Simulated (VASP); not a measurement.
# PbO2 (Fm-3m) in VASP: a series of runs, part 2 of 2

VASP 6.6.1. The steps go on from the part before.

**4. Vibrations by perturbation theory, LDA**

Contents of INCAR:

```
SYSTEM = PbO2
  PREC = Accurate
  ENCUT = 520
  EDIFF = 1E-8
  ISMEAR = -1
  SIGMA = 0.05
  LREAL = .False.
  LASPH = .True.
  NELM = 80
  ALGO = Normal
  ISIF = 2
  LWAVE = .False.
  LCHARG = .False.
  IBRION = 8
  NSW = 1
```

Contents of KPOINTS:

```
Automatic mesh
0
Gamma
  7 7 7
  0 0 0
```

Contents of POSCAR:

```
PbO2
1.0
    0.0000000000      2.7019920000      2.7019920000
    2.7019920000      0.0000000000      2.7019920000
    2.7019920000      2.7019920000      0.0000000000
Pb O
1 2
Direct
    0.0000000000      0.0000000000      0.0000000000
    0.7500000000      0.7500000000      0.7500000000
    0.2500000000      0.2500000000      0.2500000000
```

Potentials or basis: VASP PAW LDA potentials, release 64 (Pb_d, O).

On the command line:

```
cat potpaw_LDA.64/Pb_d/POTCAR potpaw_LDA.64/O/POTCAR > POTCAR
mpirun -np 1 vasp_std > vasp.out
```

OUTCAR:

```text
SYSTEM = PbO2
   PREC = Accurate
   ENCUT = 520
   EDIFF = 1E-8
   ISMEAR = -1
   LREAL = .False.
   LASPH = .True.
   NELM = 80
   ISIF = 2
   IBRION = 8
   NSW = 1

 ion  position               nearest neighbor table
   1  0.000  0.000  0.000-   2 2.34   2 2.34   2 2.34   3 2.34   3 2.34   3 2.34   3 2.34   2 2.34

   2  0.750  0.750  0.750-   1 2.34   1 2.34   1 2.34   1 2.34
   3  0.250  0.250  0.250-   1 2.34   1 2.34   1 2.34   1 2.34

  LATTYP: Found a face centered cubic cell.
 ALAT       =     5.4039840000

  Lattice vectors:

 A1 = (   0.0000000000,   2.7019920000,   2.7019920000)
 A2 = (   2.7019920000,   0.0000000000,   2.7019920000)
 A3 = (   2.7019920000,   2.7019920000,   0.0000000000)

Analysis of symmetry for initial positions (statically):
=====================================================================
 Subroutine PRICEL returns:
 Original cell was already a primitive cell.

 Routine SETGRP: Setting up the symmetry group for a
 face centered cubic supercell.

 Subroutine GETGRP returns: Found 48 space group operations
 (whereof 48 operations were pure point group operations)
 out of a pool of 48 trial point group operations.

The static configuration has the point symmetry O_h .

Analysis of symmetry for dynamics (positions and initial velocities):
=====================================================================
 Subroutine PRICEL returns:
 Original cell was already a primitive cell.

 Routine SETGRP: Setting up the symmetry group for a
 face centered cubic supercell.

 Subroutine GETGRP returns: Found 48 space group operations
 (whereof 48 operations were pure point group operations)
 out of a pool of 48 trial point group operations.

The dynamic configuration has the point symmetry O_h .

 Subroutine INISYM returns: Found 48 space group operations
 (whereof 48 operations are pure point group operations),
 and found     1 'primitive' translations

----------------------------------------------------------------------------------------

                                     Primitive cell

  volume of cell :      39.4532

  direct lattice vectors                    reciprocal lattice vectors
     0.000000000  2.701992000  2.701992000    -0.185048660  0.185048660  0.185048660
     2.701992000  0.000000000  2.701992000     0.185048660 -0.185048660  0.185048660
     2.701992000  2.701992000  0.000000000     0.185048660  0.185048660 -0.185048660

  length of vectors
     3.821193732  3.821193732  3.821193732     0.320513682  0.320513682  0.320513682

  position of ions in fractional coordinates (direct lattice)
     0.000000000  0.000000000  0.000000000
     0.750000000  0.750000000  0.750000000
[... 531 lines left out ...]

  FORCE on cell =-STRESS in cart. coord.  units (eV):
  Direction    XX          YY          ZZ          XY          YZ          ZX
  --------------------------------------------------------------------------------------
  -------------------------------------------------------------------------------------
  Total       -2.4406221     -2.4406221     -2.4406221      0.0000000     -0.0000000      0.0000000
  in kB      -99.1126165    -99.1126165    -99.1126165      0.0000000     -0.0000000      0.0000000
  external PRESSURE =     -99.1126165 kB  Pullay stress =       0.0000000 kB

 VOLUME and BASIS-vectors are now :
 -----------------------------------------------------------------------------
  energy-cutoff  :      520.00
  volume of cell :       39.45
      direct lattice vectors                 reciprocal lattice vectors
     0.000000000  2.701992000  2.701992000    -0.185048660  0.185048660  0.185048660
     2.701992000  0.000000000  2.701992000     0.185048660 -0.185048660  0.185048660
     2.701992000  2.701992000  0.000000000     0.185048660  0.185048660 -0.185048660

 POSITION                                       TOTAL-FORCE (eV/Angst)
 -----------------------------------------------------------------------------------
      0.00000      0.00000      0.00000         0.000000      0.000000      0.000000
      4.05299      4.05299      4.05299        -0.000000     -0.000000     -0.000000
      1.35100      1.35100      1.35100         0.000000      0.000000     -0.000000
 -----------------------------------------------------------------------------------
    total drift:                                0.000000      0.000000      0.000000

  FREE ENERGIE OF THE ION-ELECTRON SYSTEM (eV)
  ---------------------------------------------------
  free  energy   TOTEN  =       -18.0556482668 eV

  energy  without entropy=      -18.0495846272  energy(sigma->0) =      -18.05261645

[... ionic steps 2 to 3 ...]

--------------------------------------- Ionic step        4  -------------------------------------------

------------------------ aborting loop because EDIFF is reached ----------------------------------------

[... ionic steps 5 to 6 ...]

--------------------------------------- Ionic step        7  -------------------------------------------

 Free energy of the ion-electron system (eV)
  ---------------------------------------------------
  ---------------------------------------------------
  free energy    TOTEN  =        -0.35938197 eV

  energy without entropy =       -0.35938197

------------------------ aborting loop because EDIFF is reached ----------------------------------------

 INTERNAL STRAIN TENSOR  FOR ION    2  DIRECTION 1   (eV/Angst):
 -----------------------------------------------------------------------------
     0.00966  0.00000  0.00000
     0.00000 -0.00741  0.67333
     0.00000  0.67333 -0.00741

 INTERNAL STRAIN TENSOR FOR ION    3 for displacements in x,y,z  (eV/Angst):
          X           Y           Z          XY          YZ          ZX
  --------------------------------------------------------------------------------
  x    -0.00000     0.00000     0.00000     0.00000    -0.67333     0.00000
  y     0.00000    -0.00000     0.00000     0.00000     0.00000    -0.67333
  z     0.00000     0.00000    -0.00000    -0.67333     0.00000     0.00000

 SECOND DERIVATIVES (NOT SYMMETRIZED)
 ------------------------------------
               1X          1Y          1Z          2X          2Y          2Z          3X          3Y          3Z
  1X    -5.479657    0.000000    0.000000    2.739829    0.000000    0.000000    2.739829    0.000000    0.000000
  1Y     0.000000   -5.479657    0.000000    0.000000    2.739829    0.000000    0.000000    2.739829    0.000000
  1Z     0.000000    0.000000   -5.479657    0.000000    0.000000    2.739829    0.000000    0.000000    2.739829
  2X     2.748316    0.000000    0.000000   -6.039558    0.000000    0.000000    3.291241    0.000000    0.000000
  2Y     0.000000    2.748316    0.000000    0.000000   -6.039558    0.000000    0.000000    3.291241    0.000000
  2Z     0.000000    0.000000    2.748316    0.000000    0.000000   -6.039558    0.000000    0.000000    3.291241
  3X     2.748316    0.000000    0.000000    3.291241    0.000000    0.000000   -6.039558    0.000000    0.000000
  3Y     0.000000    2.748316    0.000000    0.000000    3.291241    0.000000    0.000000   -6.039558    0.000000
  3Z     0.000000    0.000000    2.748316    0.000000    0.000000    3.291241    0.000000    0.000000   -6.039558

 Eigenvectors and eigenvalues of the dynamical matrix
 ----------------------------------------------------

   1 f  =   11.938511 THz    75.011875 2PiTHz  398.225852 cm-1    49.373691 meV
             X         Y         Z           dx          dy          dz
      0.000000  0.000000  0.000000    -0.000000    0.000000    0.000000
      4.052988  4.052988  4.052988    -0.705723    0.044221   -0.000000
      1.350996  1.350996  1.350996     0.705723   -0.044221   -0.000000
[... 43 lines left out ...]
   9 f/i=    0.003660 THz     0.022997 2PiTHz    0.122089 cm-1     0.015137 meV
             X         Y         Z           dx          dy          dz
      0.000000  0.000000  0.000000    -0.350438    0.860722    0.054124
      4.052988  4.052988  4.052988    -0.097231    0.238812    0.015017
      1.350996  1.350996  1.350996    -0.097231    0.238812    0.015017

--------------------------------------------------------------------------------------------------------

 ELASTIC MODULI CONTR FROM IONIC RELAXATION (kBar)
 Direction    XX          YY          ZZ          XY          YZ          ZX
 --------------------------------------------------------------------------------
 XX          -0.0000      0.0000     -0.0000     -0.0000     -0.0000      0.0000
 YY           0.0000     -0.0000      0.0000      0.0000      0.0000     -0.0000
 ZZ          -0.0000      0.0000     -0.0000     -0.0000     -0.0000      0.0000
 XY          -0.0000      0.0000     -0.0000     -3.9464     -0.0000      0.0000
 YZ          -0.0000      0.0000     -0.0000     -0.0000     -3.9464      0.0000
 ZX           0.0000     -0.0000      0.0000      0.0000      0.0000     -3.9464
 --------------------------------------------------------------------------------
```

stdout:

```text
POSCAR found type information on POSCAR PbO
 POSCAR found :  2 types and       3 ions
 scaLAPACK will be used
 LDA part: xc-table for (Slater(with rela. corr.)+CA(PZ))
 , standard interpolation
 POSCAR, INCAR and KPOINTS ok, starting setup
 FFT: planning ... GRIDC
 FFT: planning ... GRID_SOFT
 FFT: planning ... GRID
 WAVECAR not read
 entering main loop
 Linear response reoptimize wavefunctions to high precision
 Linear response DOF=           2
 Linear response progress:
 first order change of Fermi-energy   0.55092E-04
 force on displaced ion       1 direction 1 :  -5.480   0.000   0.000
 Linear response progress:
 first order change of Fermi-energy   0.43257E-04
 force on displaced ion       2 direction 1 :  -6.040  -0.000  -0.000
 Linear response finished
```

Wall time 84 s (1 thread of Intel Xeon Platinum 8488C (Sapphire Rapids), shared host); peak memory 0.22 GiB.

What came out:

- Highest phonon frequency at Γ, LO-TO splitting left out: 398 cm⁻¹

Phonon frequencies in cm⁻¹ (negative: imaginary):
| q point | frequencies |
| --- | --- |
| (0.000, 0.000, 0.000) | 0 0 0 232 232 232 398 398 398 |

Caveat: the cell wasn't relaxed at this level first, which shifts response properties; spin-orbit coupling is left out, which moves the levels of the heavy elements.

**5. Vibrations by perturbation theory, PBE**

Contents of INCAR:

```
PREC     = Accurate       # precision mode
ENCUT    = 520            # plane-wave cutoff, eV
EDIFF    = 1E-8           # SCF threshold, eV
ISMEAR   = -1             # smearing method
SIGMA    = 0.05           # smearing width, eV
LREAL    = False          # projectors in reciprocal space
LASPH    = True           # aspherical terms in the spheres
NELM     = 80             # most SCF steps
ALGO     = Normal         # electronic algorithm
ISIF     = 2              # what is computed and relaxed
LWAVE    = False          # write WAVECAR
LCHARG   = False          # write CHGCAR
GGA      = PE             # functional
IBRION   = 8              # ionic algorithm
NSW      = 1              # ionic steps
```

Contents of KPOINTS:

```
regular mesh
0
Gamma
  7 7 7
```

POSCAR is that of step 4.

Potentials or basis: VASP PAW PBE potentials, release 64 (Pb_d, O).

On the command line:

```
cat potpaw_PBE.64/Pb_d/POTCAR potpaw_PBE.64/O/POTCAR > POTCAR
mpirun -np 1 vasp_std > vasp.out
```

OUTCAR:

```text
PREC = Accurate
   ENCUT = 520
   EDIFF = 1E-8
   ISMEAR = -1
   LREAL = False
   LASPH = True
   NELM = 80
   ISIF = 2
   GGA = PE
   IBRION = 8
   NSW = 1

 ion  position               nearest neighbor table
   1  0.000  0.000  0.000-   2 2.34   2 2.34   2 2.34   3 2.34   3 2.34   3 2.34   3 2.34   2 2.34

   2  0.750  0.750  0.750-   1 2.34   1 2.34   1 2.34   1 2.34
   3  0.250  0.250  0.250-   1 2.34   1 2.34   1 2.34   1 2.34

  LATTYP: Found a face centered cubic cell.
 ALAT       =     5.4039840000

  Lattice vectors:

 A1 = (   0.0000000000,   2.7019920000,   2.7019920000)
 A2 = (   2.7019920000,   0.0000000000,   2.7019920000)
 A3 = (   2.7019920000,   2.7019920000,   0.0000000000)

Analysis of symmetry for initial positions (statically):
=====================================================================
 Subroutine PRICEL returns:
 Original cell was already a primitive cell.

 Routine SETGRP: Setting up the symmetry group for a
 face centered cubic supercell.

 Subroutine GETGRP returns: Found 48 space group operations
 (whereof 48 operations were pure point group operations)
 out of a pool of 48 trial point group operations.

The static configuration has the point symmetry O_h .

Analysis of symmetry for dynamics (positions and initial velocities):
=====================================================================
 Subroutine PRICEL returns:
 Original cell was already a primitive cell.

 Routine SETGRP: Setting up the symmetry group for a
 face centered cubic supercell.

 Subroutine GETGRP returns: Found 48 space group operations
[... 592 lines left out ...]

------------------------ aborting loop because EDIFF is reached ----------------------------------------

[... ionic steps 5 to 6 ...]

--------------------------------------- Ionic step        7  -------------------------------------------

 Free energy of the ion-electron system (eV)
  ---------------------------------------------------
  ---------------------------------------------------
  free energy    TOTEN  =        -0.36724993 eV

  energy without entropy =       -0.36724993

------------------------ aborting loop because EDIFF is reached ----------------------------------------

 INTERNAL STRAIN TENSOR  FOR ION    2  DIRECTION 1   (eV/Angst):
 -----------------------------------------------------------------------------
     0.01001  0.00000  0.00000
     0.00000 -0.00746  1.60579
     0.00000  1.60579 -0.00746

 INTERNAL STRAIN TENSOR FOR ION    3 for displacements in x,y,z  (eV/Angst):
          X           Y           Z          XY          YZ          ZX
  --------------------------------------------------------------------------------
  x     0.00000     0.00000    -0.00000     0.00000    -1.60579     0.00000
  y     0.00000    -0.00000    -0.00000     0.00000     0.00000    -1.60579
  z    -0.00000     0.00000    -0.00000    -1.60579     0.00000     0.00000

 SECOND DERIVATIVES (NOT SYMMETRIZED)
 ------------------------------------
               1X          1Y          1Z          2X          2Y          2Z          3X          3Y          3Z
  1X    -6.224519    0.000000    0.000000    3.112260    0.000000    0.000000    3.112260    0.000000    0.000000
  1Y     0.000000   -6.224519    0.000000    0.000000    3.112260    0.000000    0.000000    3.112260    0.000000
  1Z     0.000000    0.000000   -6.224519    0.000000    0.000000    3.112260    0.000000    0.000000    3.112260
  2X     3.122090    0.000000    0.000000   -6.626764    0.000000    0.000000    3.504675    0.000000    0.000000
  2Y     0.000000    3.122090    0.000000    0.000000   -6.626764    0.000000    0.000000    3.504675    0.000000
  2Z     0.000000    0.000000    3.122090    0.000000    0.000000   -6.626764    0.000000    0.000000    3.504675
  3X     3.122090    0.000000    0.000000    3.504675    0.000000    0.000000   -6.626764    0.000000    0.000000
  3Y     0.000000    3.122090    0.000000    0.000000    3.504675    0.000000    0.000000   -6.626764    0.000000
  3Z     0.000000    0.000000    3.122090    0.000000    0.000000    3.504675    0.000000    0.000000   -6.626764

 Eigenvectors and eigenvalues of the dynamical matrix
 ----------------------------------------------------

   1 f  =   12.440170 THz    78.163892 2PiTHz  414.959397 cm-1    51.448385 meV
             X         Y         Z           dx          dy          dz
      0.000000  0.000000  0.000000     0.000000    0.000000    0.000000
      4.052988  4.052988  4.052988     0.706916    0.016426   -0.000000
      1.350996  1.350996  1.350996    -0.706916   -0.016426   -0.000000
[... 43 lines left out ...]
   9 f/i=    0.003977 THz     0.024990 2PiTHz    0.132666 cm-1     0.016448 meV
             X         Y         Z           dx          dy          dz
      0.000000  0.000000  0.000000    -0.561257   -0.742681    0.000353
      4.052988  4.052988  4.052988    -0.155719   -0.206055    0.000098
      1.350996  1.350996  1.350996    -0.155719   -0.206055    0.000098

--------------------------------------------------------------------------------------------------------

 ELASTIC MODULI CONTR FROM IONIC RELAXATION (kBar)
 Direction    XX          YY          ZZ          XY          YZ          ZX
 --------------------------------------------------------------------------------
 XX          -0.0000      0.0000      0.0000     -0.0000      0.0000      0.0000
 YY           0.0000     -0.0000     -0.0000      0.0000      0.0000     -0.0000
 ZZ           0.0000     -0.0000     -0.0000     -0.0000     -0.0000     -0.0000
 XY          -0.0000      0.0000     -0.0000    -20.6711     -0.0000      0.0000
 YZ           0.0000      0.0000     -0.0000     -0.0000    -20.6711     -0.0000
 ZX           0.0000     -0.0000     -0.0000      0.0000     -0.0000    -20.6711
 --------------------------------------------------------------------------------
```

Wall time 2 min (1 thread of Intel Xeon Platinum 8488C (Sapphire Rapids), shared host); peak memory 0.23 GiB.

What came out:

```
Highest phonon frequency at Γ, LO-TO splitting left out : 415 cm⁻¹
```

Phonon frequencies in cm⁻¹ (negative: imaginary):
```tsv
q point	frequencies
(0.000, 0.000, 0.000)	0 0 0 247 247 247 415 415 415
```

Caveat: spin-orbit coupling is left out, which moves the levels of the heavy elements.

**6. Elastic constants, LDA**

Contents of INCAR:

```
PREC = Accurate
ENCUT = 600
EDIFF = 1E-8
ISMEAR = -1
SIGMA = 0.05
LREAL = False
LASPH = True
NELM = 100
ALGO = Normal
ISIF = 3
LWAVE = False
LCHARG = False
IBRION = 6
NFREE = 2
POTIM = 0.015
NSW = 1
```

Contents of KPOINTS:

```
Automatic mesh
0
Gamma
  7 7 7
```

POSCAR is that of step 5.

Potentials or basis: VASP PAW LDA potentials, release 64 (Pb_d, O).

On the command line:

```
cat potpaw_LDA.64/Pb_d/POTCAR potpaw_LDA.64/O/POTCAR > POTCAR
mpirun -np 1 vasp_std > vasp.out
```

It took 8.3 min on 1 thread of Intel Xeon Platinum 8488C (Sapphire Rapids), shared host; peak memory 0.26 GiB.

Results (log left out):

* Elastic constants C11, C12, C44: 273, 33, -1 GPa
* Voigt bulk modulus: 113 GPa
* Highest phonon frequency at Γ, LO-TO splitting left out: 399 cm⁻¹

Phonon frequencies in cm⁻¹ (negative: imaginary):
```tsv
q point	frequencies
(0.000, 0.000, 0.000)	0 0 0 232 232 232 399 399 399
```

Elastic tensor in Voigt notation (GPa, in the Cartesian axes of the cell as first typed):
```
273  33  33   0   0   0
 33 273  33   0   0   0
 33  33 273   0   0   0
  0   0   0  -1   0   0
  0   0   0   0  -1   0
  0   0   0   0   0  -1
```

Clamped-ion elastic tensor (GPa):
```
273  33  33   0   0   0
 33 273  33   0   0   0
 33  33 273   0   0   0
  0   0   0   0   0   0
  0   0   0   0   0   0
  0   0   0   0   0   0
```

Pressure term: the cell is under a tension of 10.1 GPa (a pressure of −10.1 GPa), the mean of the first three numbers on the first "in kB" line of OUTCAR. That line isn't among those quoted here. By convention, VASP's IBRION = 6 tables give the curvature of the energy in logarithmic strain, while the moduli and stability follow from the slopes of stress against strain. In a stressed cell the two differ by the pressure in the nine constants of the upper-left block (C11, C12, …, C33). So 10.1 GPa was taken from those nine, and the others, such as C44, are unchanged. That makes C11 273 GPa in place of 283, and the Voigt bulk modulus 113 GPa in place of 123.

Caveat: the cell is under stress, which shifts elastic constants; the elastic tensor has a negative eigenvalue, so either the cell is unstable as it stands or the mesh is too thin; spin-orbit coupling is left out, which moves the levels of the heavy elements.
